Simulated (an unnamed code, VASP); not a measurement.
## TiSe2 in VASP and in the unnamed code

Contents of INCAR:

```
SYSTEM = TiSe2
PREC = Accurate ; ENCUT = 400
EDIFF = 1E-6 ; ISMEAR = 0
SIGMA = 0.02 ; LREAL = .False.
LASPH = .True. ; NELM = 120
ALGO = Normal ; ISIF = 2
LWAVE = .False. ; LCHARG = .True.
GGA = PE ; LELF = .True.
LVHAR = .True. ; NBANDS = 19
GGA_COMPAT = .False. ; NELMDL = -8
```

Contents of KPOINTS:

```
Automatic mesh
0
Gamma
  17 17 1
  0 0 0
```

The input POSCAR:

```
TiSe2
1.0
    3.5360000000      0.0000000000      0.0000000000
   -1.7680000000      3.0622658278      0.0000000000
    0.0000000000      0.0000000000     18.0644416000
Se Ti
2 1
Direct
    0.6666666700      0.3333333300      0.4151802800
    0.3333333300      0.6666666700      0.5848197200
    0.0000000000      0.0000000000      0.4994464263
```

Input for the unnamed code:

```yaml
crystal:
  lattice:
    - [3.536, 0.0, 0.0]
    - [-1.768, 3.0622658278, 0.0]
    - [0.0, 0.0, 18.0644416]
  atoms:
    - { symbol: Se, position: [0.66666667, 0.33333333, 0.41518028] }
    - { symbol: Se, position: [0.33333333, 0.66666667, 0.58481972] }
    - { symbol: Ti, position: [0.0, 0.0, 0.4994464263] }
hamiltonian:
  xc: pbe
  pseudopotentials:
    kind: all_electron
    lapw: { muffin_tin_radii: { Ti: 1.132, Se: 1.132 } }
kpoints:
  mp_grid: { grid: [17, 17, 1] }
scf:
  occupations: { method: gaussian, width: 0.02 }
  convergence: { dr2_threshold: 1.0e-09 }
output:
  eigenvalues: true
  forces: true
basis:
  ecutwfc: 400
```

Alike in both runs: task single point; functional PBE; k mesh 17 × 17 × 1; occupations gaussian, width 0.02 eV; no spin polarisation.

|  | VASP | unnamed code |
| --- | --- | --- |
| version | VASP 6.6.1 | unnamed code |
| potentials or method | VASP PAW PBE potentials, release 64 (Se, Ti_sv), cutoff 400 eV | all-electron LAPW, scalar-relativistic |

|  | VASP | unnamed code | unnamed code less VASP |
| --- | --- | --- | --- |
| gap on the k mesh at the Fermi level (eV) | none | none | - |
| rms of the force components (eV/Å) | 0.116 | 0.106 | -0.0101 |

Atom by atom the forces differ by 0.011 eV/Å (rms over components). A gap of «none» marks a metal or a gap that the smearing closes. The unnamed code ran all-electron here, and VASP with PAW potentials.

How long it took:

|  | VASP | unnamed code |
| --- | --- | --- |
| wall time | not given | 24 s |
| run on | 1 core | 4 threads |
| processor | Intel Xeon 8259CL | AMD EPYC 9R45 (Zen 5) |
| launch command | `mpirun -np 1 vasp_std > vasp.out` | `dft run input.yaml --threads 4 --pin off --max-ram 10240MiB --backend cpu --events-out ev --progress --plain --runs-dir out` |

Each time is that of a single run on a shared host, so it is rough. A time includes anything else that the run computed. The unnamed code was a development build. These times show the scale of the cost.
